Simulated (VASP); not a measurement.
# CoSi2 (Fm-3m) in VASP: further runs, part 3 of 3

VASP 6.6.1. The steps go on from the part before.

### 4 Single point, PBE

This run uses another cell than the first one, of 12.83 Å³/atom.

Contents of INCAR:

```
  PREC = Accurate
  ENCUT = 520
  EDIFF = 1E-6
  ISMEAR = 0
  SIGMA = 0.1
  LREAL = False
  LASPH = True
  NELM = 100
  ALGO = Normal
  ISIF = 2
  LWAVE = False
  LCHARG = False
  GGA = PE
  NBANDS = 16
```

Contents of KPOINTS:

```
Automatic mesh
0
Gamma
  14 14 14
```

Contents of POSCAR:

```
CoSi2
1.0
    0.0000000000      2.6799390440      2.6799390440
    2.6799390440      0.0000000000      2.6799390440
    2.6799390440      2.6799390440      0.0000000000
Co Si
1 2
Direct
    0.0000000000      0.0000000000      0.0000000000
    0.2500000000      0.2500000000      0.2500000000
    0.7500000000      0.7500000000      0.7500000000
```

Potentials or basis: VASP PAW PBE potentials, release 64 (Co, Si).

Run with:

```console
> cat potpaw_PBE.64/Co/POTCAR potpaw_PBE.64/Si/POTCAR > POTCAR
> mpirun -np 1 vasp_std > vasp.out
```

OUTCAR:

```text
PREC = Accurate
   ENCUT = 520
   EDIFF = 1E-6
   ISMEAR = 0
   LREAL = False
   LASPH = True
   NELM = 100
   ISIF = 2
   GGA = PE

 ion  position               nearest neighbor table
   1  0.000  0.000  0.000-   3 2.32   3 2.32   3 2.32   2 2.32   3 2.32   2 2.32   2 2.32   2 2.32

   2  0.250  0.250  0.250-   1 2.32   1 2.32   1 2.32   1 2.32   3 2.68   3 2.68   3 2.68   3 2.68
                             3 2.68   3 2.68
   3  0.750  0.750  0.750-   1 2.32   1 2.32   1 2.32   1 2.32   2 2.68   2 2.68   2 2.68   2 2.68
                             2 2.68   2 2.68

  LATTYP: Found a face centered cubic cell.
 ALAT       =     5.3598780880

  Lattice vectors:

 A1 = (   0.0000000000,   2.6799390440,   2.6799390440)
 A2 = (   2.6799390440,   0.0000000000,   2.6799390440)
 A3 = (   2.6799390440,   2.6799390440,   0.0000000000)

Analysis of symmetry for initial positions (statically):
=====================================================================
 Subroutine PRICEL returns:
 Original cell was already a primitive cell.

 Routine SETGRP: Setting up the symmetry group for a
 face centered cubic supercell.

[... 170 lines left out ...]
 val. band max:       10.0725739783   @ k =   0.4286   0.2143   0.0714
 cond. band min:      10.0931038873   @ k =   0.3571   0.0714   0.0000
 fundamental gap:      0.0205299090
 Fermi energy:        10.0754174194

 k-point     1 :       0.0000    0.0000    0.0000
  band No.  band energies     occupation
      1      -3.0441      2.00000
      2       5.9961      2.00000
      3       5.9961      2.00000
      4       5.9961      2.00000
      5       8.1641      2.00000
      6       8.1641      2.00000
[... 433 lines left out ...]
      3       6.1320      2.00000
      4       6.2075      2.00000
      5       7.3400      2.00000
      6       8.3403      2.00000
[... 8 lines left out ...]
     15      18.3862      0.00000
     16      18.6366      0.00000

 [... further k-points ...]

------------------------ aborting loop because EDIFF is reached ----------------------------------------

  FORCE on cell =-STRESS in cart. coord.  units (eV):
  Direction    XX          YY          ZZ          XY          YZ          ZX
  --------------------------------------------------------------------------------------
  -------------------------------------------------------------------------------------
  Total       -0.0559150     -0.0559150     -0.0559150      0.0000000      0.0000000     -0.0000000
  in kB       -2.3272042     -2.3272042     -2.3272042      0.0000000      0.0000000     -0.0000000
  external PRESSURE =      -2.3272042 kB  Pullay stress =       0.0000000 kB

 VOLUME and BASIS-vectors are now :
 -----------------------------------------------------------------------------
  energy-cutoff  :      520.00
  volume of cell :       38.50
      direct lattice vectors                 reciprocal lattice vectors
     0.000000000  2.679939044  2.679939044    -0.186571408  0.186571408  0.186571408
     2.679939044  0.000000000  2.679939044     0.186571408 -0.186571408  0.186571408
     2.679939044  2.679939044  0.000000000     0.186571408  0.186571408 -0.186571408

 POSITION                                       TOTAL-FORCE (eV/Angst)
 -----------------------------------------------------------------------------------
      0.00000      0.00000      0.00000         0.000000     -0.000000     -0.000000
      1.33997      1.33997      1.33997         0.000000     -0.000000      0.000000
      4.01991      4.01991      4.01991        -0.000000      0.000000     -0.000000
 -----------------------------------------------------------------------------------
    total drift:                               -0.000000     -0.000000      0.000000

  FREE ENERGIE OF THE ION-ELECTRON SYSTEM (eV)
  ---------------------------------------------------
  free  energy   TOTEN  =       -19.2974108014 eV

  energy  without entropy=      -19.2922455946  energy(sigma->0) =      -19.29482820
```

OSZICAR:

```text
N       E                     dE             d eps       ncg     rms          rms(c)
DAV:   1     0.593261310676E+02    0.59326E+02   -0.68250E+03  3352   0.101E+03
DAV:   2    -0.176751023989E+02   -0.77001E+02   -0.69071E+02  3752   0.202E+02
DAV:   3    -0.206621089239E+02   -0.29870E+01   -0.29290E+01  4368   0.436E+01
DAV:   4    -0.207143349167E+02   -0.52226E-01   -0.52181E-01  3968   0.555E+00
DAV:   5    -0.207158886008E+02   -0.15537E-02   -0.15536E-02  4360   0.969E-01    0.143E+01
DAV:   6    -0.244487818361E+02   -0.37329E+01   -0.24909E+01  3568   0.103E+02    0.180E+01
DAV:   7    -0.193244293230E+02    0.51244E+01   -0.11122E+01  4176   0.809E+01    0.318E+00
DAV:   8    -0.193301259057E+02   -0.56966E-02   -0.75841E-01  4000   0.580E+00    0.192E+00
DAV:   9    -0.192974177953E+02    0.32708E-01   -0.89790E-02  3952   0.557E+00    0.492E-01
DAV:  10    -0.192976179414E+02   -0.20015E-03   -0.70022E-03  4656   0.133E+00    0.151E-01
DAV:  11    -0.192973812804E+02    0.23666E-03   -0.93964E-04  4288   0.572E-01    0.326E-02
DAV:  12    -0.192974125144E+02   -0.31234E-04   -0.90274E-05  3872   0.685E-02    0.187E-02
DAV:  13    -0.192974104476E+02    0.20669E-05   -0.77367E-06  4368   0.427E-02    0.788E-03
DAV:  14    -0.192974108014E+02   -0.35380E-06   -0.76110E-07  2280   0.995E-03
   1 F= -.19297411E+02 E0= -.19294828E+02  d E =-.516521E-02
```

It took 2 min on 1 thread of Intel Xeon 8259CL, shared host; peak memory 0.2 GiB.

What came out:

```yaml
Free_energy: -19.2974 eV
Pressure: -0.2 GPa
Band_gap_on_the_k_mesh: zero (an odd number of electrons rules out a gap without spin polarisation)
```

Caveat: the run has no spin polarisation. Spin polarisation is off, so any magnetic state and its effect on volume and gap are missing.

### 5 Relaxation of cell and atoms, PBE

Contents of INCAR:

```
SYSTEM = CoSi2
PREC     = Accurate       ! precision mode
ENCUT    = 600            ! plane-wave cutoff, eV
EDIFF    = 1E-7           ! SCF threshold, eV
ISMEAR   = 0              ! smearing method
SIGMA    = 0.1            ! smearing width, eV
LREAL    = .FALSE.        ! projectors in reciprocal space
LASPH    = .TRUE.         ! aspherical terms in the spheres
NELM     = 80             ! most SCF steps
ALGO     = Normal         ! electronic algorithm
ISIF     = 3              ! what is computed and relaxed
LWAVE    = .FALSE.        ! write WAVECAR
LCHARG   = .FALSE.        ! write CHGCAR
GGA      = PE             ! functional
IBRION   = 2              ! ionic algorithm
NSW      = 100            ! ionic steps
EDIFFG   = -0.01          ! ionic threshold
```

Contents of KPOINTS:

```
Automatic mesh
0
G
  14 14 14
  0 0 0
```

Contents of POSCAR:

```
CoSi2
1.0
    0.0000000000      2.6824998900      2.6824998900
    2.6824998900      0.0000000000      2.6824998900
    2.6824998900      2.6824998900      0.0000000000
Co Si
1 2
Direct
    0.0000000000      0.0000000000      0.0000000000
    0.2500000000      0.2500000000      0.2500000000
    0.7500000000      0.7500000000      0.7500000000
```

Run with:

```console
> cat potpaw_PBE.64/Co/POTCAR potpaw_PBE.64/Si/POTCAR > POTCAR
> mpirun -np 1 vasp_std > vasp.out
```

Wall time 4.2 min (1 thread of Intel Xeon 8259CL, shared host); peak memory 0.22 GiB.

It converged, with:

* Free energy: -19.2974 eV
* Relaxed volume: 12.82 Å³/atom
* Relaxed cell: a = 3.789 Å, b = 3.789 Å, c = 3.789 Å, α = 60.00°, β = 60.00°, γ = 60.00°
* Space group after relaxing (to 0.1 Å): Fm-3m (No. 225)
* Energy gained by relaxing: 0.1 meV/atom
* Ionic steps: 3
* Pressure after relaxing: 0.0 GPa
* Band gap on the k mesh: zero (an odd number of electrons rules out a gap without spin polarisation)

Step by step:
| step | energy change (eV) | largest force (eV/Å) | pressure (GPa) | volume (Å³) |
| --- | --- | --- | --- | --- |
| 1 | 0.0000 | 0.0000 | -0.67 | 38.61 |
| 2 | 0.0000 | 0.0000 | 0.73 | 38.30 |
| 3 | -0.0003 | 0.0000 | -0.01 | 38.46 |

Final structure:
```
CELL_PARAMETERS angstrom
0.00000 2.67904 2.67904
2.67904 0.00000 2.67904
2.67904 2.67904 0.00000
ATOMIC_POSITIONS crystal
Co 0.00000 0.00000 0.00000
Si 0.25000 0.25000 0.25000
Si 0.75000 0.75000 0.75000
```

Levels at points of the mesh, in eV from the Fermi level:
| k point | band 7 | band 8 | band 9 | band 10 | band 11 | band 12 |
| --- | --- | --- | --- | --- | --- | --- |
| (0.00, 0.00, 0.00) | 0.73 | 3.39 | 3.39 | 3.39 | 3.44 | 3.44 |
| (0.50, 0.00, 0.00) | -1.64 | -0.49 | -0.49 | 2.68 | 3.39 | 3.39 |
| (0.50, 0.50, 0.00) | -1.96 | -1.92 | -1.34 | 1.55 | 2.91 | 8.54 |

Caveat: the run has no spin polarisation.

The gap in the log of VASP goes by the Fermi energy; the results here count the filled bands.